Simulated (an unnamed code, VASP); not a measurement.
**RbAl2: VASP beside the unnamed code**

The input INCAR:

```
PREC = Accurate
ENCUT = 600
EDIFF = 1E-6
ISMEAR = 0
SIGMA = 0.1
LREAL = False
LASPH = True
NELM = 60
ALGO = Normal
ISIF = 3
LWAVE = False
LCHARG = False
GGA = PE
IBRION = 2
NSW = 90
EDIFFG = -0.04
```

The input KPOINTS:

```
Automatic mesh
0
Gamma
  4 4 4
```

The input POSCAR:

```
RbAl2
1.0
    4.0732046800      0.0000000000      0.0000000000
    0.0000000000      4.0732046800      0.0000000000
    0.0000000000      0.0000000000      4.6589343600
Rb Al
1 2
Direct
    0.5000000000      0.5000000000      0.5000000000
    0.0000000000      0.0000000000      0.1904172800
    0.0000000000      0.0000000000      0.8095827200
```

Input for the unnamed code:

```yaml
crystal:
  lattice:
    - [4.07320468, 0.0, 0.0]
    - [0.0, 4.07320468, 0.0]
    - [0.0, 0.0, 4.65893436]
  atoms:
    - { symbol: Rb, position: [0.5, 0.5, 0.5] }
    - { symbol: Al, position: [0.0, 0.0, 0.19041728] }
    - { symbol: Al, position: [0.0, 0.0, 0.80958272] }
basis:
  ecutwfc: 420
kpoints:
  mp_grid: { grid: [4, 4, 4] }
hamiltonian:
  xc: pbe
scf:
  occupations: { method: gaussian, width: 0.1 }
  lower_state_search: "off"
output:
  forces: true
  stress: true
  eigenvalues: true
relax:
  adjacent_minimum: "off"
  f_tol: 0.04
  max_steps: 70
  cell: { stress_tol: 0.4 }
```

Alike in both runs: task relaxation of cell and atoms; functional PBE; k mesh 4 × 4 × 4; occupations gaussian, width 0.1 eV; no spin polarisation.

|  | VASP | unnamed code |
| --- | --- | --- |
| version | VASP 6.6.1 | unnamed code |
| potentials or method | VASP PAW PBE potentials, release 64 (Rb_sv, Al), cutoff 600 eV | scalar-relativistic, plane waves, PAW |
| valence electrons in the cell | 15 | 15 |

|  | VASP | unnamed code | unnamed code less VASP |
| --- | --- | --- | --- |
| gap on the k mesh at the Fermi level, each at its own relaxed structure (eV) | none | none | - |
| relaxed volume (Å³/atom) | 43.68 | 43.63 | -0.057 |
| relaxed cell length with the largest relative difference (Å) | 5.024 | 4.811 | -0.2131 |

A gap of «none» marks a metal or a gap that the smearing closes.

The k mesh is coarse, so the values compare programs but aren't converged. Noted on VASP's run: the volume moved by over 15 %.

Cost of the runs:

- unnamed code: 21 s of wall time on 1 thread of an Arm Neoverse V2, started by `dft run input.yaml --threads 1 --pin off --max-ram 2048MiB --backend cpu --events-out ev --progress --plain --runs-dir out`.

Each run was timed once on a shared host, so it is rough. The unnamed code's time covers its whole relaxation, of 14 steps. The unnamed code was a development build.
